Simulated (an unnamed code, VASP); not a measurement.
One calculation of Al, two programs

Contents of INCAR:

```
SYSTEM = Al
PREC = Accurate
ENCUT = 400
EDIFF = 1E-6
ISMEAR = 1
SIGMA = 0.1
LREAL = .False.
LASPH = .True.
NELM = 120
ALGO = Normal
ISIF = 2
LWAVE = .False.
LCHARG = .False.
LDIPOL = .True.
IDIPOL = 3
DIPOL = 0.5 0.5 0.703
GGA = PE
NBANDS = 30
GGA_COMPAT = .False.
NELMDL = -8
```

The input KPOINTS:

```
regular mesh
0
Gamma
  9 9 1
  0 0 0
```

POSCAR

```
Al
1.0
    4.8111002956      0.0000000000      0.0000000000
   -2.4055501478      4.1665350762      0.0000000000
    0.0000000000      0.0000000000     32.5222320583
Al
12
Direct
    0.6666666667      0.3333333333      0.5920982388
    0.0000000000      0.0000000000      0.5992833660
    0.3333333333      0.6666666667      0.5842460647
    0.0021656917      0.3402043740      0.6672204253
    0.3380386823     -0.0021656917      0.6672204253
    0.6597956260      0.6619613177      0.6672204253
    0.3333456358      0.3332381361      0.7405430990
    0.6667618639      0.0001074997      0.7405430990
   -0.0001074997      0.6666543642      0.7405430990
    0.6666666667      0.3333333333      0.8137315873
    0.0000000000      0.0000000000      0.8138445612
    0.3333333333      0.6666666667      0.8141631916
```

Input for the unnamed code:

```yaml
crystal:
  lattice:
    - [4.8111002956, 0.0, 0.0]
    - [-2.4055501478, 4.1665350762, 0.0]
    - [0.0, 0.0, 32.5222320583]
  atoms:
    - { symbol: Al, position: [0.6666666667, 0.3333333333, 0.5920982388] }
    - { symbol: Al, position: [0.0, 0.0, 0.599283366] }
    - { symbol: Al, position: [0.3333333333, 0.6666666667, 0.5842460647] }
    - { symbol: Al, position: [0.0021656917, 0.340204374, 0.6672204253] }
    - { symbol: Al, position: [0.3380386823, -0.0021656917, 0.6672204253] }
    - { symbol: Al, position: [0.659795626, 0.6619613177, 0.6672204253] }
    - { symbol: Al, position: [0.3333456358, 0.3332381361, 0.740543099] }
    - { symbol: Al, position: [0.6667618639, 0.0001074997, 0.740543099] }
    - { symbol: Al, position: [-0.0001074997, 0.6666543642, 0.740543099] }
    - { symbol: Al, position: [0.6666666667, 0.3333333333, 0.8137315873] }
    - { symbol: Al, position: [0.0, 0.0, 0.8138445612] }
    - { symbol: Al, position: [0.3333333333, 0.6666666667, 0.8141631916] }
basis:
  ecutwfc: 420
kpoints:
  mp_grid: { grid: [9, 9, 1] }
hamiltonian:
  xc: pbe
  pseudopotentials: { kind: paw, paw: { folder: soft_1 } }
scf:
  occupations: { method: methfessel_paxton, width: 0.1 }
  n_extra_bands: 10
  max_iter: 160
output:
  forces: true
  eigenvalues: true
efield:
  axis: 3
  dipole_correction: true
```

Alike in both runs: task single point; functional PBE; k mesh 9 × 9 × 1; occupations methfessel-paxton of order 1, width 0.1 eV; no spin polarisation.

|  | VASP | unnamed code |
| --- | --- | --- |
| version | VASP 6.6.1 | unnamed code |
| potentials or method | VASP PAW PBE potentials, release 64 (Al) | scalar-relativistic, plane waves, PAW |
| plane-wave cutoff (eV) | 400 | 420 |
| valence electrons in the cell | 36 | 36 |

```csv
,VASP,unnamed code,unnamed code less VASP
gap on the k mesh at the Fermi level (eV),none,none,-
rms of the force components (eV/Å),0.109,0.110,+0.0002
```

Atom by atom the forces differ by 0.000 eV/Å (rms over components). A gap of «none» marks a metal or a gap that the smearing closes.

Time and hardware:

- unnamed code: 3.5 s of wall time on 1 NVIDIA H100 GPU, with 4 threads of an AMD EPYC 7R13 (Zen 3).

Each time is that of a single run on a shared host, so it is rough. A run may also have computed things that aren't shown. The unnamed code was a development build. These times show the scale of the cost.
